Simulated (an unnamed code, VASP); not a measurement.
**Au in VASP and in the unnamed code**

```xyz
2
Lattice="-3.0517 3.4713 1.3740 3.4713 -3.0517 1.3740 1.9887 1.9887 -0.6055" Properties=species:S:1:pos:R:3 pbc="T T T"
Au    3.4236   -3.0040    1.3740
Au   -0.3789    2.7872    1.0712
```

Alike in both runs: task single point; functional LDA; k mesh 13 × 13 × 13; occupations fermi-dirac, width 0.1 eV; no spin polarisation.

```csv
,VASP,unnamed code
version,VASP 6.6.1,unnamed code
potentials or method,"VASP PAW LDA potentials, release 64 (Au), cutoff 520 eV","plane waves (420 eV) with PAW, scalar-relativistic"
valence electrons in the cell,22,38
```

```tsv
	VASP	unnamed code	unnamed code less VASP
pressure (GPa)	-10.8	-11.2	-0.36
traceless stress, the component that is largest in VASP (GPa)	0.79	0.78	-0.011
```

LDA's correlation is that of Perdew and Zunger in VASP and of Perdew and Wang (1992) in the unnamed code. VASP's potentials hold 22 valence electrons a cell and the unnamed code's 38, so a difference there can come from the potentials and not from the codes.

Spin-orbit coupling is off throughout.
